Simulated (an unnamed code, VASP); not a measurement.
## PbS: VASP beside the unnamed code

```xyz
2
Lattice="0.0000 3.3010 3.3010 3.3010 0.0000 3.3010 3.3010 3.3010 0.0000" Properties=species:S:1:pos:R:3 pbc="T T T"
Pb    0.0000    0.0000    0.0000
S     1.6505    1.6505    1.6505
```

Alike in both runs: task single point; functional PBE-based screened hybrid with a share of 1.0 of exact exchange and HFSCREEN = 0.1; k mesh 4 × 4 × 4; no spin polarisation.

|  | VASP | unnamed code |
| --- | --- | --- |
| version | VASP 6.6.1 | unnamed code |
| potentials or method | VASP PAW PBE potentials, release 64 (Pb_d, S) | plane waves |
| plane-wave cutoff (eV) | 520 | 420 |
| occupations | gaussian, width 0.01 eV | fixed |
| valence electrons in the cell | 20 | 20 |

|  | VASP | unnamed code | unnamed code less VASP |
| --- | --- | --- | --- |
| gap on the k mesh at the Fermi level (eV) | 4.39 | 4.35 | -0.034 |
| pressure (GPa) | -1.6 | -1.3 | +0.31 |

VASP's potentials were made for PBE, not for PBE-based screened hybrid. The unnamed code's warnings: stress exchange threshold loose, stress scf threshold loose.

Neither program's run includes spin-orbit coupling.

Time and hardware:

- unnamed code: 41 s of wall time on 4 threads of an Intel Xeon at 2.5 GHz (Skylake/Cascade Lake), started by `dft run input.yaml --threads 4 --pin off --max-ram 3686MiB --backend cpu --events-out ev --progress --plain --runs-dir out`.

Each time is that of a single run on a shared host, so it is rough. A time includes anything else that the run computed. The unnamed code was a development build.
